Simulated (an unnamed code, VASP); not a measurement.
## Two plane-wave programs on WSe2

```xyz
6
Lattice="3.2706 0.0000 0.0000 -1.6353 2.8324 0.0000 0.0000 0.0000 23.9870" Properties=species:S:1:pos:R:3 pbc="T T T"
W     1.6353    0.9441    3.0244
W     0.0000    1.8883   20.6859
Se    0.0000    1.8883    4.9735
Se    1.6353    0.9441   22.3605
Se    0.0000    1.8883    1.6265
Se    1.6353    0.9441   19.0135
```

Alike in both runs: task single point; functional PBEsol; k mesh 9 × 9 × 2; occupations tetrahedron; no spin polarisation.

```csv
,VASP,unnamed code
version,VASP 6.6.1,unnamed code
potentials or method,"VASP PAW PBE potentials, release 64 (W_sv, Se)","scalar-relativistic, plane waves, PAW"
plane-wave cutoff (eV),500,420
valence electrons in the cell,52,92
```

```tsv
	VASP	unnamed code	unnamed code less VASP
gap on the k mesh at the Fermi level (eV)	0.31	0.32	+0.009
rms of the force components (eV/Å)	2.308	2.288	-0.0198
```

VASP's potentials were made for PBE, not for PBEsol, and the unnamed code warns of the same on its side. Atom by atom the forces differ by 0.035 eV/Å (rms over components). VASP's potentials hold 52 valence electrons a cell and the unnamed code's 92, so a difference there can come from the potentials and not from the codes. The unnamed code's warnings: band table not solved further, tetrahedron derivatives may miss energy slope.

Neither program's run includes spin-orbit coupling.

Time and hardware:

|  | VASP | unnamed code |
| --- | --- | --- |
| wall time | not given | 37 s |
| run on | 1 core | 2 threads |
| processor | virtual AMD Turin | Arm Neoverse N1 |
| launch command | `mpirun -np 1 vasp_std > vasp.out` | `dft run input.yaml --threads 2 --pin off --max-ram 4096MiB --backend cpu --events-out ev --progress --plain --runs-dir out` |

Each run was timed once on a shared host, so it is rough. A time includes anything else that the run computed. The unnamed code was a development build.
